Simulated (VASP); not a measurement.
# GaP (Imm2) in VASP: notebook

The runs below take GaP through single point, with r2SCAN.

All numbers are computed with VASP 6.6.1; they aren't measurements. Logs are shortened: lines on timing, memory, paths and dates and some standing lists are left out, and cuts for length are marked.

### Step 1. The cell of the first run

It takes space group Imm2 (No. 44, orthorhombic). Conventional cell: a = 3.816 Å, b = 3.878 Å, c = 5.397 Å, α = 90.00°, β = 90.00°, γ = 90.00°. Within 3.1 Å of Ga (site symmetry mm2) lie 4 P at 2.34 to 2.36 Å. P (site symmetry mm2) has 4 Ga at 2.34 to 2.36 Å within 3.1 Å.

### Step 2. Single point, r2SCAN (strained cell)

Input file POSCAR:

```
GaP
1.0
    0.0218062524      2.7203299831      2.6985237307
    2.7203299831      0.0218062524      2.6985237307
    2.7421362354      2.7421362354     -0.0000000001
Ga P
1 1
Direct
    0.0011168395      0.0011168395     -0.0011168395
    0.2488831605      0.2488831605      0.2511168395
```

Input file INCAR.step1:

```
PREC = Accurate
ENCUT = 550
ISMEAR = 0
SIGMA = 0.02
LREAL = F
LASPH = T
NELM = 120
NBANDS = 16
GGA = PE
ALGO = Normal
EDIFF = 1E-5
LWAVE = T
LCHARG = F
GGA_COMPAT = F
```

Input file INCAR.step2:

```
PREC = Accurate
ENCUT = 550
EDIFF = 1E-6
ISMEAR = 0
SIGMA = 0.02
LREAL = F
LASPH = T
NELM = 120
ALGO = Normal
ISIF = 2
LWAVE = F
LCHARG = F
METAGGA = R2SCAN
LMIXTAU = T
NBANDS = 16
ISTART = 1
GGA_COMPAT = F
```

Input file KPOINTS:

```
regular mesh
0
Gamma
  8 8 8
```

Potentials or basis: VASP PAW PBE potentials, release 64 (Ga_d, P).

Started as:

```bash
> cat potpaw_PBE.64/Ga_d/POTCAR potpaw_PBE.64/P/POTCAR > POTCAR
> cp INCAR.step1 INCAR
> mpirun -np 1 vasp_std > vasp.out
> cp INCAR.step2 INCAR
> mpirun -np 1 vasp_std > vasp.out
```

OUTCAR:

```text
PREC = Accurate
   ENCUT = 550
   EDIFF = 1E-6
   ISMEAR = 0
   LREAL = F
   LASPH = T
   NELM = 120
   ISIF = 2
   METAGGA = R2SCAN
   ISTART = 1

 ion  position               nearest neighbor table
   1  0.001  0.001  0.999-   2 2.34   2 2.34   2 2.36   2 2.36
   2  0.249  0.249  0.251-   1 2.34   1 2.34   1 2.36   1 2.36

  LATTYP: Found a body centered orthorhombic cell.
 ALAT       =     3.8162888583
 B/A-ratio  =     1.0161616161
 C/A-ratio  =     1.4142135624

  Lattice vectors:

 A1 = (   2.7203299830,   0.0218062523,  -2.6985237308)
 A2 = (  -2.7203299831,  -0.0218062524,  -2.6985237307)
 A3 = (   0.0218062524,   2.7203299831,   2.6985237307)

Analysis of symmetry for initial positions (statically):
=====================================================================
 Subroutine PRICEL returns:
 Original cell was already a primitive cell.

 Routine SETGRP: Setting up the symmetry group for a
 body centered orthorhombic supercell.

 Subroutine GETGRP returns: Found  4 space group operations
 (whereof  4 operations were pure point group operations)
 out of a pool of  8 trial point group operations.

The static configuration has the point symmetry C_2v.

Analysis of symmetry for dynamics (positions and initial velocities):
=====================================================================
 Subroutine PRICEL returns:
 Original cell was already a primitive cell.

 Routine SETGRP: Setting up the symmetry group for a
 body centered orthorhombic supercell.

 Subroutine GETGRP returns: Found  4 space group operations
 (whereof  4 operations were pure point group operations)
 out of a pool of  8 trial point group operations.

The dynamic configuration has the point symmetry C_2v.

 Subroutine INISYM returns: Found  4 space group operations
 (whereof  4 operations are pure point group operations),
 and found     1 'primitive' translations

----------------------------------------------------------------------------------------

                                     Primitive cell

  volume of cell :      39.9366

  direct lattice vectors                    reciprocal lattice vectors
     0.021806252  2.720329983  2.698523731    -0.185286494  0.185286494  0.185286494
     2.720329983  0.021806252  2.698523731     0.185286494 -0.185286494  0.185286494
     2.742136235  2.742136235 -0.000000000     0.182339591  0.182339591 -0.185286494

  length of vectors
     3.831801281  3.831801281  3.877966254     0.320925621  0.320925621  0.317531948

  position of ions in fractional coordinates (direct lattice)
     0.001116839  0.001116839  0.998883161
     0.248883161  0.248883161  0.251116839

  ion indices of the primitive-cell ions
   primitive index   ion index
                 1           1
                 2           2

----------------------------------------------------------------------------------------

 KPOINTS: regular mesh

Automatic generation of k-mesh.
 Grid dimensions read from file:
 generate k-points for:    8    8    8

 Generating k-lattice:

  Cartesian coordinates                     Fractional coordinates (reciprocal lattice)
    -0.023160812  0.023160812  0.023160812     0.125000000  0.000000000 -0.000000000
     0.023160812 -0.023160812  0.023160812     0.000000000  0.125000000 -0.000000000
     0.022792449  0.022792449 -0.023160812     0.000000000  0.000000000  0.125000000

  Length of vectors
     0.040115703  0.040115703  0.039691493

  Shift w.r.t. Gamma in fractional coordinates (k-lattice)
     0.000000000  0.000000000  0.000000000

 Subroutine IBZKPT returns following result:
 ===========================================

 Found     95 irreducible k-points:

 Following reciprocal coordinates:
            Coordinates               Weight
  0.000000  0.000000  0.000000      1.000000
  0.125000 -0.000000 -0.000000      4.000000
  0.250000 -0.000000 -0.000000      4.000000
  0.375000 -0.000000 -0.000000      4.000000
  0.500000 -0.000000 -0.000000      2.000000
  0.125000  0.125000 -0.000000      2.000000
[... 16 lines left out ...]
  0.125000 -0.000000  0.125000      4.000000
  0.250000 -0.000000  0.125000      8.000000
 [... further k-points ...]
   k-points           NKPTS =     95   k-points in BZ     NKDIM =     95   number of bands    NBANDS=     16
   number of dos      NEDOS =    301   number of ions     NIONS =      2
   total plane-waves  NPLWV =  27000
   dimension x,y,z NGX =    30 NGY =   30 NGZ =   30
   dimension x,y,z NGXF=    60 NGYF=   60 NGZF=   60
   ions per type =               1   1
   NGX,Y,Z   is equivalent  to a cutoff of  13.02, 13.02, 12.86 a.u.
   NGXF,Y,Z  is equivalent  to a cutoff of  26.03, 26.03, 25.72 a.u.
 SYSTEM =  unknown system
   PREC   = accura    normal or accurate (medium, high low for compatibility)
   ISTART =      1    job   : 0-new  1-cont  2-samecut
   ICHARG =      0    charge: 1-file 2-atom 10-const
   ISPIN  =      1    spin polarized calculation?
   LNONCOLLINEAR =      F non collinear calculations
   LSORBIT =      F    spin-orbit coupling
   LASPH  =      T    aspherical Exc in radial PAW
   ENCUT  =  550.0 eV  40.42 Ry    6.36 a.u.   7.33  7.33  7.42*2*pi/ulx,y,z
   NELM   =    120;   NELMIN=  2; NELMDL=  0     # of ELM steps
   EDIFF  = 0.1E-05   stopping-criterion for ELM
   LREAL  =      F    real-space projection
   EDIFFG = 0.1E-04   stopping-criterion for IOM
   NSW    =      0    number of steps for IOM
   IBRION =     -1    ionic relax: 0-MD 1-quasi-New 2-CG
   NFREE  =      0    steps in history (QN), initial steepest desc. (CG)
   ISIF   =      2    stress and relaxation
   ISYM   =      2    0-nonsym 1-usesym 2-fastsym
   POTIM  = 0.5000    time-step for ionic-motion
   TEBEG  =    0.0;   TEEND  =   0.0 temperature during run
   PSTRESS=    0.0 pullay stress
   NELECT =      18.0000    total number of electrons
   NUPDOWN=      -1.0000    fix difference up-down
   EMIN   =  10.00;   EMAX   =-10.00  energy-range for DOS
   EFERMI =   0.00;   METHOD = LEGACY
   ISMEAR =     0;   SIGMA  =   0.02  broadening in eV -4-tet -1-fermi 0-gaus
   EFERMI_NEDOS =   21; number of points for ismear=-14 and -15
   IALGO  =     38    algorithm
   IMIX   =      4    mixing-type and parameters
     AMIX     =   0.40;   BMIX     =  1.00
     AMIX_MAG =   1.60;   BMIX_MAG =  1.00
  volume/ion in A,a.u.               =      19.97       134.75
  Fermi-wavevector in a.u.,A,eV,Ry     =   1.255187  2.371960 21.435909  1.575495
  Thomas-Fermi vector in A             =   2.388956
   LORBIT       =      0    0 simple, 1 ext, 2 COOP (PROOUT), +10 PAW based schemes
   METAGGA = R2SCAN    functional components
   LHFCALC =     F    Hartree Fock is set to
   AEXX    =    0.0000 exact exchange contribution
   IVDW    =     0    specifies the selected vdW correction
   LEPSILON=     F    determine dielectric tensor
   LRPA    =     F    only Hartree local field effects (RPA)
 non-spin polarized calculation
 Gauss-broadening in eV      SIGMA  =   0.02
  energy-cutoff  :      550.00
  volume of cell :       39.94
 maximum number of plane-waves:      1195
 NGX is ok and might be reduce to    30
   NGX = 15   NGY = 15   NGZ = 15

 number of electron      17.9999991 magnetization

 Free energy of the ion-electron system (eV)
  ---------------------------------------------------
  ext. energy  EPLUGINS =         0.00000000
  ---------------------------------------------------
  free energy    TOTEN  =       -21.45817107 eV

  energy without entropy =      -21.45817107  energy(sigma->0) =      -21.45817107

 E-fermi :   4.7434     XC(G=0): -10.6153

 val. band max:        4.6527168332   @ k =   0.0000   0.0000   0.0000
 cond. band min:       6.3743981578   @ k =   0.5000   0.5000  -0.0000
 fundamental gap:      1.7216813247
 Fermi energy:         4.7434035893

 k-point     1 :       0.0000    0.0000    0.0000
  band No.  band energies     occupation
      1     -10.4118      2.00000
      2     -10.4104      2.00000
      3     -10.4088      2.00000
      4     -10.2931      2.00000
      5     -10.2916      2.00000
      6      -8.5249      2.00000
[... 8 lines left out ...]
     15      14.8204      0.00000
     16      14.9677      0.00000

 k-point     2 :       0.1250   -0.0000   -0.0000
  band No.  band energies     occupation
      1     -10.4288      2.00000
      2     -10.4050      2.00000
      3     -10.4042      2.00000
      4     -10.2931      2.00000
      5     -10.2917      2.00000
      6      -8.3042      2.00000
[... 8 lines left out ...]
     15      14.3183      0.00000
     16      15.0760      0.00000

 k-point     3 :       0.2500   -0.0000   -0.0000
  band No.  band energies     occupation
      1     -10.4665      2.00000
      2     -10.3933      2.00000
      3     -10.3926      2.00000
      4     -10.2915      2.00000
      5     -10.2903      2.00000
      6      -7.6819      2.00000
[... 8 lines left out ...]
     15      14.1485      0.00000
     16      15.1734      0.00000

 k-point     4 :       0.3750   -0.0000   -0.0000
  band No.  band energies     occupation
      1     -10.4990      2.00000
      2     -10.3842      2.00000
      3     -10.3835      2.00000
      4     -10.2872      2.00000
      5     -10.2862      2.00000
      6      -6.8140      2.00000
[... 8 lines left out ...]
     15      15.3072      0.00000
     16      15.4694      0.00000
[... 324 lines left out ...]
 k-point    22 :       0.0000    0.0000    0.1250
  band No.  band energies     occupation
      1     -10.4269      2.00000
      2     -10.4066      2.00000
      3     -10.4042      2.00000
      4     -10.2933      2.00000
      5     -10.2914      2.00000
      6      -8.3101      2.00000
[... 8 lines left out ...]
     15      14.3071      0.00000
     16      15.0361      0.00000

 k-point    23 :       0.1250   -0.0000    0.1250
  band No.  band energies     occupation
      1     -10.4387      2.00000
      2     -10.4007      2.00000
      3     -10.3986      2.00000
      4     -10.2965      2.00000
      5     -10.2891      2.00000
      6      -8.2366      2.00000
[... 8 lines left out ...]
     15      15.1830      0.00000
     16      15.4287      0.00000

 k-point    24 :       0.2500   -0.0000    0.1250
  band No.  band energies     occupation
      1     -10.4684      2.00000
      2     -10.3900      2.00000
      3     -10.3872      2.00000
      4     -10.2999      2.00000
      5     -10.2857      2.00000
      6      -7.7471      2.00000
[... 8 lines left out ...]
     15      15.1796      0.00000
     16      16.4745      0.00000

 [... further k-points ...]

------------------------ aborting loop because EDIFF is reached ----------------------------------------

  FORCE on cell =-STRESS in cart. coord.  units (eV):
  Direction    XX          YY          ZZ          XY          YZ          ZX
  --------------------------------------------------------------------------------------
  -------------------------------------------------------------------------------------
  Total        0.2516742      0.2516742      0.4066271     -0.3001563      0.0000000      0.0000000
  in kB       10.0966623     10.0966623     16.3130572    -12.0416661      0.0000000      0.0000000
  external PRESSURE =      12.1687939 kB  Pullay stress =       0.0000000 kB

 VOLUME and BASIS-vectors are now :
 -----------------------------------------------------------------------------
  energy-cutoff  :      550.00
  volume of cell :       39.94
      direct lattice vectors                 reciprocal lattice vectors
     0.021806252  2.720329983  2.698523731    -0.185286494  0.185286494  0.185286494
     2.720329983  0.021806252  2.698523731     0.185286494 -0.185286494  0.185286494
     2.742136235  2.742136235 -0.000000000     0.182339591  0.182339591 -0.185286494

 POSITION                                       TOTAL-FORCE (eV/Angst)
 -----------------------------------------------------------------------------------
      2.74214      2.74214      0.00603        -0.000000     -0.000000     -0.002285
      1.37107      1.37107      1.34323         0.000000      0.000000      0.002285
 -----------------------------------------------------------------------------------
    total drift:                               -0.000002     -0.000002     -0.004928

  FREE ENERGIE OF THE ION-ELECTRON SYSTEM (eV)
  ---------------------------------------------------
  free  energy   TOTEN  =       -21.4581710739 eV

  energy  without entropy=      -21.4581710739  energy(sigma->0) =      -21.45817107
```

It took 4.3 min on 1 thread of Intel Xeon Platinum 8488C (Sapphire Rapids), shared host; peak memory 0.21 GiB.

What came out:

```
Free energy            : -21.4582 eV
Pressure               : 1.2 GPa
Band gap on the k mesh : 1.72 eV (least direct gap 2.40 eV)
```

Forces on the atoms (eV/Å):
```
Ga   0.000  0.000 -0.002
P    0.000  0.000  0.002
```

Stress tensor (GPa, compression positive):
```
 1.01 -1.20  0.00
-1.20  1.01  0.00
 0.00  0.00  1.63
```

Caveat: the cell differs from its parent crystal (strained cell); the PAW data sets were made with another functional, which shifts forces and pressure a little.

### Step 3. Single point, r2SCAN (strained cell)

Input file POSCAR:

```
GaP
1.0
    0.0208289397      2.7193526704      2.6985237307
    2.7193526704      0.0208289397      2.6985237307
    2.7401816101      2.7401816101      0.0000000000
Ga P
1 1
Direct
    0.0010928089      0.0010928089     -0.0010928089
    0.2489071911      0.2489071911      0.2510928089
```

Input file INCAR.step1:

```
  PREC = Accurate
  ENCUT = 550
  ISMEAR = 0
  SIGMA = 0.02
  LREAL = F
  LASPH = T
  NELM = 120
  NBANDS = 16
  GGA = PE
  ALGO = Normal
  EDIFF = 1E-5
  LWAVE = T
  LCHARG = F
  GGA_COMPAT = F
```

Input file INCAR.step2:

```
  PREC = Accurate
  ENCUT = 550
  EDIFF = 1E-6
  ISMEAR = 0
  SIGMA = 0.02
  LREAL = F
  LASPH = T
  NELM = 120
  ALGO = Normal
  ISIF = 2
  LWAVE = F
  LCHARG = F
  METAGGA = R2SCAN
  LMIXTAU = T
  NBANDS = 16
  ISTART = 1
  GGA_COMPAT = F
```

KPOINTS is that of step 2.

Potentials or basis: VASP PAW PBE potentials, release 64 (Ga_d, P).

Started as:

```bash
> cat potpaw_PBE.64/Ga_d/POTCAR potpaw_PBE.64/P/POTCAR > POTCAR
> cp INCAR.step1 INCAR
> mpirun -np 1 vasp_std > vasp.out
> cp INCAR.step2 INCAR
> mpirun -np 1 vasp_std > vasp.out
```

It took 4.5 min on 1 thread of Intel Xeon Platinum 8488C (Sapphire Rapids), shared host; peak memory 0.21 GiB.

It converged, with:

```yaml
Free_energy: -21.4582 eV
Pressure: 1.3 GPa
Largest_force: 0.005 eV/Å
Band_gap_on_the_k_mesh: 1.73 eV (least direct gap 2.41 eV)
```

Forces in eV/Å, atoms in the order of the input:
```
Ga   0.000  0.000 -0.005
P    0.000  0.000  0.005
```

Stress tensor (GPa, compression positive):
```
 1.08 -1.14  0.00
-1.14  1.08  0.00
 0.00  0.00  1.68
```

Levels at points of the mesh, in eV from the valence-band top:
```
           k point  band 6  band 7  band 8  band 9  band 10  band 11  band 12  band 13
(0.00, 0.00, 0.00)  -13.18   -0.13   -0.02    0.00     2.41     4.05     4.14     4.24
(0.50, 0.00, 0.00)  -10.93   -6.96   -1.34   -1.22     1.95     4.91     5.02     8.77
(0.50, 0.50, 0.00)   -9.99   -7.04   -3.03   -2.84     1.73     2.06    11.37    11.45
(0.00, 0.00, 0.50)  -11.01   -7.00   -1.21   -1.19     2.12     5.04     5.05     8.86
(0.50, 0.00, 0.50)  -10.03   -7.09   -2.88   -2.88     1.85     2.07    11.38    11.39
```

Caveat: the cell differs from its parent crystal (strained cell); the PAW data sets were made with another functional, which shifts forces and pressure a little. A k mesh can miss the band edges.

[end of part 1 of 2]
